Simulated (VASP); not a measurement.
# AlGa3As4 (P-43m) in VASP: relaxation of cell and atoms with PBE

Aim: the relaxation of cell and atoms of AlGa3As4 with PBE.

Everything below comes from runs of VASP 6.6.1. Logs are shortened: lines on timing, memory, paths and dates and some standing lists are left out, and cuts for length are marked.

## 1. The cell of the first run

It takes space group P-43m (No. 215, cubic). The conventional cell has a = 5.740 Å, b = 5.740 Å, c = 5.740 Å, α = 90.00°, β = 90.00°, γ = 90.00°. Within 3.3 Å of Al (site symmetry -43m) lie 4 As at 2.48 Å. Ga (site symmetry -42m) has 4 As at 2.49 Å within 3.3 Å. As (site symmetry 3m) has 1 Al at 2.48 Å and 3 Ga at 2.49 Å within 3.3 Å.

## 2. Relaxation of cell and atoms, PBE

Input file INCAR:

```
PREC     = Accurate       # precision mode
ENCUT    = 600            # plane-wave cutoff, eV
EDIFF    = 1E-6           # SCF threshold, eV
ISMEAR   = 0              # smearing method
SIGMA    = 0.02           # smearing width, eV
LREAL    = F              # projectors in reciprocal space
LASPH    = T              # aspherical terms in the spheres
NELM     = 80             # most SCF steps
ALGO     = Normal         # electronic algorithm
ISIF     = 3              # what is computed and relaxed
LWAVE    = F              # write WAVECAR
LCHARG   = F              # write CHGCAR
GGA      = PE             # functional
IBRION   = 2              # ionic algorithm
NSW      = 100            # ionic steps
EDIFFG   = -0.01          # ionic threshold
```

Input file KPOINTS:

```
regular mesh
0
Gamma
  6 6 6
```

Input file POSCAR:

```
AlGa3As4
1.0
    5.7404116000      0.0000000000      0.0000000000
    0.0000000000      5.7404116000      0.0000000000
    0.0000000000      0.0000000000      5.7404116000
Al Ga As
1 3 4
Direct
    0.5000000000      0.5000000000      0.5000000000
    0.5000000000      0.0000000000      0.0000000000
    0.0000000000      0.0000000000      0.5000000000
    0.0000000000      0.5000000000      0.0000000000
    0.7493160000      0.2506840000      0.7493160000
    0.7493160000      0.7493160000      0.2506840000
    0.2506840000      0.2506840000      0.2506840000
    0.2506840000      0.7493160000      0.7493160000
```

Potentials or basis: VASP PAW PBE potentials, release 64 (Al, Ga_d, As).

On the command line:

```console
cat potpaw_PBE.64/Al/POTCAR potpaw_PBE.64/Ga_d/POTCAR potpaw_PBE.64/As/POTCAR > POTCAR
mpirun -np 1 vasp_std > vasp.out
```

OUTCAR:

```text
PREC = Accurate
   ENCUT = 600
   EDIFF = 1E-6
   ISMEAR = 0
   LREAL = F
   LASPH = T
   NELM = 80
   ISIF = 3
   GGA = PE
   IBRION = 2
   NSW = 100
   EDIFFG = -0.01

 ion  position               nearest neighbor table
   1  0.500  0.500  0.500-   5 2.48   6 2.48   7 2.48   8 2.48
   2  0.500  0.000  0.000-   5 2.49   6 2.49   7 2.49   8 2.49
   3  0.000  0.000  0.500-   5 2.49   6 2.49   7 2.49   8 2.49
   4  0.000  0.500  0.000-   5 2.49   6 2.49   7 2.49   8 2.49
   5  0.749  0.251  0.749-   1 2.48   2 2.49   3 2.49   4 2.49
   6  0.749  0.749  0.251-   1 2.48   2 2.49   3 2.49   4 2.49
   7  0.251  0.251  0.251-   1 2.48   2 2.49   3 2.49   4 2.49
   8  0.251  0.749  0.749-   1 2.48   2 2.49   3 2.49   4 2.49

  LATTYP: Found a simple cubic cell.
 ALAT       =     5.7404116000

  Lattice vectors:

 A1 = (   5.7404116000,   0.0000000000,   0.0000000000)
 A2 = (   0.0000000000,   5.7404116000,   0.0000000000)
 A3 = (   0.0000000000,   0.0000000000,   5.7404116000)

Analysis of symmetry for initial positions (statically):
=====================================================================
 Subroutine PRICEL returns:
 Original cell was already a primitive cell.

 Routine SETGRP: Setting up the symmetry group for a
 simple cubic supercell.

 Subroutine GETGRP returns: Found 24 space group operations
 (whereof 24 operations were pure point group operations)
 out of a pool of 48 trial point group operations.

The static configuration has the point symmetry T_d .

Analysis of symmetry for dynamics (positions and initial velocities):
=====================================================================
 Subroutine PRICEL returns:
 Original cell was already a primitive cell.

 Routine SETGRP: Setting up the symmetry group for a
 simple cubic supercell.

 Subroutine GETGRP returns: Found 24 space group operations
 (whereof 24 operations were pure point group operations)
 out of a pool of 48 trial point group operations.

The dynamic configuration has the point symmetry T_d .

 Subroutine INISYM returns: Found 24 space group operations
 (whereof 24 operations are pure point group operations),
 and found     1 'primitive' translations

----------------------------------------------------------------------------------------

                                     Primitive cell

  volume of cell :     189.1599

  direct lattice vectors                    reciprocal lattice vectors
     5.740411600  0.000000000  0.000000000     0.174203536  0.000000000  0.000000000
     0.000000000  5.740411600  0.000000000     0.000000000  0.174203536  0.000000000
     0.000000000  0.000000000  5.740411600     0.000000000  0.000000000  0.174203536

  length of vectors
     5.740411600  5.740411600  5.740411600     0.174203536  0.174203536  0.174203536

  position of ions in fractional coordinates (direct lattice)
     0.500000000  0.500000000  0.500000000
     0.500000000  0.000000000  0.000000000
     0.000000000  0.000000000  0.500000000
     0.000000000  0.500000000  0.000000000
     0.749316000  0.250684000  0.749316000
     0.749316000  0.749316000  0.250684000
     0.250684000  0.250684000  0.250684000
     0.250684000  0.749316000  0.749316000

  ion indices of the primitive-cell ions
   primitive index   ion index
                 1           1
                 2           2
                 3           3
                 4           4
                 5           5
[... 82 lines left out ...]
   NUPDOWN=      -1.0000    fix difference up-down
   EMIN   =  10.00;   EMAX   =-10.00  energy-range for DOS
   EFERMI =   0.00;   METHOD = LEGACY
   ISMEAR =     0;   SIGMA  =   0.02  broadening in eV -4-tet -1-fermi 0-gaus
   EFERMI_NEDOS =   21; number of points for ismear=-14 and -15
   IALGO  =     38    algorithm
   IMIX   =      4    mixing-type and parameters
     AMIX     =   0.40;   BMIX     =  1.00
     AMIX_MAG =   1.60;   BMIX_MAG =  1.00
  volume/ion in A,a.u.               =      23.64       159.56
  Fermi-wavevector in a.u.,A,eV,Ry     =   1.128745  2.133018 17.334699  1.274064
  Thomas-Fermi vector in A             =   2.265436
   LORBIT       =      0    0 simple, 1 ext, 2 COOP (PROOUT), +10 PAW based schemes
   GGA     = PE    functional components
   LHFCALC =     F    Hartree Fock is set to
   AEXX    =    0.0000 exact exchange contribution
   IVDW    =     0    specifies the selected vdW correction
   LEPSILON=     F    determine dielectric tensor
   LRPA    =     F    only Hartree local field effects (RPA)
 conjugate gradient relaxation of ions
 non-spin polarized calculation
 Gauss-broadening in eV      SIGMA  =   0.02
  energy-cutoff  :      600.00
  volume of cell :      189.16
 maximum number of plane-waves:      6382
 NGX is ok and might be reduce to    48

--------------------------------------- Ionic step        1  -------------------------------------------

 number of electron      62.0000051 magnetization

 Free energy of the ion-electron system (eV)
  ---------------------------------------------------
  ext. energy  EPLUGINS =         0.00000000
  ---------------------------------------------------
  free energy    TOTEN  =       -34.19404758 eV

  energy without entropy =      -34.19404758  energy(sigma->0) =      -34.19404758

------------------------ aborting loop because EDIFF is reached ----------------------------------------

  FORCE on cell =-STRESS in cart. coord.  units (eV):
  Direction    XX          YY          ZZ          XY          YZ          ZX
  --------------------------------------------------------------------------------------
  -------------------------------------------------------------------------------------
  Total        0.2169059      0.2169059      0.2169059      0.0000000      0.0000000      0.0000000
  in kB        1.8371847      1.8371847      1.8371847      0.0000000      0.0000000      0.0000000
  external PRESSURE =       1.8371847 kB  Pullay stress =       0.0000000 kB

 VOLUME and BASIS-vectors are now :
 -----------------------------------------------------------------------------
  energy-cutoff  :      600.00
  volume of cell :      189.16
      direct lattice vectors                 reciprocal lattice vectors
     5.740411600  0.000000000  0.000000000     0.174203536  0.000000000  0.000000000
     0.000000000  5.740411600  0.000000000     0.000000000  0.174203536  0.000000000
     0.000000000  0.000000000  5.740411600     0.000000000  0.000000000  0.174203536

 POSITION                                       TOTAL-FORCE (eV/Angst)
 -----------------------------------------------------------------------------------
      2.87021      2.87021      2.87021         0.000000      0.000000      0.000000
      2.87021      0.00000      0.00000         0.000000      0.000000     -0.000000
      0.00000      0.00000      2.87021         0.000000      0.000000     -0.000000
      0.00000      2.87021      0.00000         0.000000      0.000000     -0.000000
      4.30138      1.43903      4.30138        -0.001525      0.001525     -0.001525
      4.30138      4.30138      1.43903        -0.001525     -0.001525      0.001525
      1.43903      1.43903      1.43903         0.001525      0.001525      0.001525
      1.43903      4.30138      4.30138         0.001525     -0.001525     -0.001525
 -----------------------------------------------------------------------------------
    total drift:                               -0.000000     -0.000000      0.000000

  FREE ENERGIE OF THE ION-ELECTRON SYSTEM (eV)
  ---------------------------------------------------
  free  energy   TOTEN  =       -34.1940475764 eV

  energy  without entropy=      -34.1940475764  energy(sigma->0) =      -34.19404758

--------------------------------------- Ionic step        2  -------------------------------------------

 number of electron      62.0000053 magnetization

 Free energy of the ion-electron system (eV)
  ---------------------------------------------------
  ext. energy  EPLUGINS =         0.00000000
  ---------------------------------------------------
  free energy    TOTEN  =       -34.19432036 eV

  energy without entropy =      -34.19432036  energy(sigma->0) =      -34.19432036

 E-fermi :   3.5708     XC(G=0):  -9.2419

 val. band max:        3.4700691557   @ k =   0.0000   0.0000   0.0000
 cond. band min:       3.9882783688   @ k =   0.0000   0.0000   0.0000
 fundamental gap:      0.5182092131
 Fermi energy:         3.5708045036

 k-point     1 :       0.0000    0.0000    0.0000
  band No.  band energies     occupation
      1     -11.2149      2.00000
      2     -11.2149      2.00000
      3     -11.2149      2.00000
      4     -11.1372      2.00000
      5     -11.1372      2.00000
      6     -11.1372      2.00000
[... 789 lines left out ...]
     36       7.8719      0.00000
     37       7.8719      0.00000

------------------------ aborting loop because EDIFF is reached ----------------------------------------

  FORCE on cell =-STRESS in cart. coord.  units (eV):
  Direction    XX          YY          ZZ          XY          YZ          ZX
  --------------------------------------------------------------------------------------
  -------------------------------------------------------------------------------------
  Total       -0.0740405     -0.0740405     -0.0740405      0.0000000      0.0000000      0.0000000
  in kB       -0.6246655     -0.6246655     -0.6246655      0.0000000      0.0000000      0.0000000
  external PRESSURE =      -0.6246655 kB  Pullay stress =       0.0000000 kB

 VOLUME and BASIS-vectors are now :
 -----------------------------------------------------------------------------
  energy-cutoff  :      600.00
  volume of cell :      189.90
      direct lattice vectors                 reciprocal lattice vectors
     5.747920141  0.000000000  0.000000000     0.173975973 -0.000000000  0.000000000
     0.000000000  5.747920141  0.000000000     0.000000000  0.173975973  0.000000000
    -0.000000000  0.000000000  5.747920141    -0.000000000  0.000000000  0.173975973

 POSITION                                       TOTAL-FORCE (eV/Angst)
 -----------------------------------------------------------------------------------
      2.87396      2.87396      2.87396        -0.000000      0.000000      0.000000
      2.87396      0.00000      5.74792        -0.000000     -0.000000      0.000000
     -0.00000      0.00000      2.87396         0.000000     -0.000000      0.000000
      0.00000      2.87396      5.74792         0.000000     -0.000000      0.000000
      4.30693      1.44099      4.30693        -0.001277      0.001277     -0.001277
      4.30693      4.30693      1.44099        -0.001277     -0.001277      0.001277
      1.44099      1.44099      1.44099         0.001277      0.001277      0.001277
      1.44099      4.30693      4.30693         0.001277     -0.001277     -0.001277
 -----------------------------------------------------------------------------------
    total drift:                               -0.000000     -0.000000      0.000000

  FREE ENERGIE OF THE ION-ELECTRON SYSTEM (eV)
  ---------------------------------------------------
  free  energy   TOTEN  =       -34.1943203638 eV

  energy  without entropy=      -34.1943203638  energy(sigma->0) =      -34.19432036

 reached required accuracy - stopping structural energy minimisation
```

It took 8 min on 1 thread of Intel Xeon 8259CL, shared host; peak memory 0.44 GiB.

Results:

```
Free energy                           : -34.1943 eV
Relaxed volume                        : 23.74 Å³/atom
Relaxed cell                          : a = 5.748 Å, b = 5.748 Å, c = 5.748 Å, α = 90.00°, β = 90.00°, γ = 90.00°
Space group after relaxing (to 0.1 Å) : P-43m (No. 215)
Energy gained by relaxing             : 0.0 meV/atom
Ionic steps                           : 2
Pressure after relaxing               : -0.1 GPa
Band gap on the k mesh                : 0.52 eV
```

Forces on the atoms (eV/Å):
```
Al   0.000  0.000  0.000
Ga   0.000  0.000  0.000
Ga   0.000  0.000  0.000
Ga   0.000  0.000  0.000
As  -0.001  0.001 -0.001
As  -0.001 -0.001  0.001
As   0.001  0.001  0.001
As   0.001 -0.001 -0.001
```

The path:
| step | energy change (eV) | largest force (eV/Å) | pressure (GPa) | volume (Å³) |
| --- | --- | --- | --- | --- |
| 1 | 0.0000 | 0.0026 | 0.18 | 189.16 |
| 2 | -0.0003 | 0.0022 | -0.06 | 189.90 |

Final structure:
```
Al Ga As
1.0
     5.74792    0.00000    0.00000
     0.00000    5.74792    0.00000
     0.00000    0.00000    5.74792
Al Ga As
1 3 4
Direct
  0.50000 0.50000 0.50000
  0.50000 0.00000 0.00000
  0.00000 0.00000 0.50000
  0.00000 0.50000 0.00000
  0.74930 0.25070 0.74930
  0.74930 0.74930 0.25070
  0.25070 0.25070 0.25070
  0.25070 0.74930 0.74930
```

Caveat: semilocal functionals underestimate gaps, and a narrow one can read as zero. A k mesh can miss the band edges.
